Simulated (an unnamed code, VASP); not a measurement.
# RbSr: VASP beside the unnamed code

File INCAR:

```
SYSTEM = RbSr
PREC = Accurate ; ENCUT = 600
EDIFF = 1E-6 ; ISMEAR = 0
SIGMA = 0.1 ; LREAL = .False.
LASPH = .True. ; NELM = 60
ALGO = Fast ; ISIF = 3
LWAVE = .False. ; LCHARG = .False.
GGA = PE ; IBRION = 2
NSW = 100 ; EDIFFG = -0.01
```

Contents of KPOINTS:

```
Automatic mesh
0
Gamma
  12 12 8
  0 0 0
```

POSCAR

```
RbSr
1.0
    4.3275029730      0.0000000000      0.0000000000
   -2.1637514865      3.7477275096      0.0000000000
    0.0000000000      0.0000000000      8.5294261482
Rb Sr
1 1
Direct
    0.0000000000      0.0000000000      0.0000000000
    0.0000000000      0.0000000000      0.5000000000
```

Input for the unnamed code:

```yaml
crystal:
  lattice:
    - [4.327502973, 0.0, 0.0]
    - [-2.1637514865, 3.7477275096, 0.0]
    - [0.0, 0.0, 8.5294261482]
  atoms:
    - { symbol: Rb, position: [0.0, 0.0, 0.0] }
    - { symbol: Sr, position: [0.0, 0.0, 0.5] }
basis:
  ecutwfc: 420
kpoints:
  mp_grid: { grid: [12, 12, 8] }
hamiltonian:
  xc: pbe
scf:
  occupations: { method: gaussian, width: 0.1 }
output:
  forces: true
  stress: true
  eigenvalues: true
  write_density: true
  write_potential: true
  elf: true
  volumetric_format: npy
relax:
  adjacent_minimum: "off"
  f_tol: 0.01
  max_steps: 80
  cell: { stress_tol: 0.05 }
```

Alike in both runs: task relaxation of cell and atoms; functional PBE; k mesh 12 × 12 × 8; occupations gaussian, width 0.1 eV; no spin polarisation.

|  | VASP | unnamed code |
| --- | --- | --- |
| version | VASP 6.6.1 | unnamed code |
| potentials or method | VASP PAW PBE potentials, release 64 (Rb_sv, Sr_sv) | scalar-relativistic, plane waves, PAW |
| plane-wave cutoff (eV) | 600 | 420 |
| valence electrons in the cell | 19 | 19 |

VASP gave:

| Quantity | Value |
| --- | --- |
| gap on the k mesh at the Fermi level, each at its own relaxed structure (eV) | none |
| relaxed volume (Å³/atom) | 71.28 |
| relaxed length of the cell vector where the two differ most in proportion (Å) | 4.369 |

Problem. Estimate the unnamed code's values.

Solution. gap on the k mesh at the Fermi level, each at its own relaxed structure (eV): none; relaxed volume (Å³/atom): 71.32; relaxed length of the cell vector where the two differ most in proportion (Å): 4.371.

A gap of «none» marks a metal or a gap that the smearing closes.

How long it took:

- unnamed code: 46 s of wall time on 1 thread of an Arm Neoverse V1, started by `dft run input.yaml --threads 1 --pin off --max-ram 2560MiB --backend cpu --events-out ev --progress --plain --runs-dir out`.

Each run was timed once on a shared host, so it is rough. The unnamed code's time covers its whole relaxation, of 4 steps. The unnamed code was a development build. These times show the scale of the cost.
